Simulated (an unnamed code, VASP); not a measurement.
# TiAl3: VASP beside the unnamed code

```
Ti Al
1.0
    -1.91111    1.91111    4.28067
     1.91111   -1.91111    4.28067
     1.91111    1.91111   -4.28067
Ti Al
1 3
Direct
  0.00000 0.00000 0.00000
  0.50000 0.50000 0.00000
  0.75000 0.25000 0.50000
  0.25000 0.75000 0.50000
```

Alike in both runs: task relaxation of cell and atoms; functional PBEsol; k mesh 14 × 14 × 14; occupations gaussian, width 0.1 eV; no spin polarisation.

```csv
,VASP,unnamed code
version,VASP 6.6.1,unnamed code
potentials or method,"VASP PAW PBE potentials, release 64 (Ti_sv, Al)","scalar-relativistic, plane waves, PAW"
plane-wave cutoff (eV),600,420
valence electrons in the cell,21,21
```

The unnamed code gave:

```
gap on the k mesh at the Fermi level, each at its own relaxed structure (eV)  : none
relaxed volume (Å³/atom)                                                      : 15.56
relaxed length of the cell vector where the two differ most in proportion (Å) : 5.056
```

Q: Estimate VASP's values.

A: gap on the k mesh at the Fermi level, each at its own relaxed structure (eV): none; relaxed volume (Å³/atom): 15.58; relaxed length of the cell vector where the two differ most in proportion (Å): 5.058.

VASP's potentials were made for PBE, not for PBEsol, and the unnamed code warns of the same on its side. A gap of «none» marks a metal or a gap that the smearing closes.

Cost of the runs:

|  | VASP | unnamed code |
| --- | --- | --- |
| wall time | not given | 13 s |
| run on | 1 core | 5 threads |
| processor | Intel Xeon Platinum 8259CL (Skylake/Cascade Lake) | Intel Xeon at 2.3 GHz |
| launch command | `mpirun -np 1 vasp_std > vasp.out` | `dft run input.yaml --threads 5 --pin off --max-ram 6144MiB --backend cpu --events-out ev --progress --plain --runs-dir out` |

Each time is that of a single run on a shared host, so it is rough. The unnamed code's time covers its whole relaxation, of 4 steps. The unnamed code was a development build.
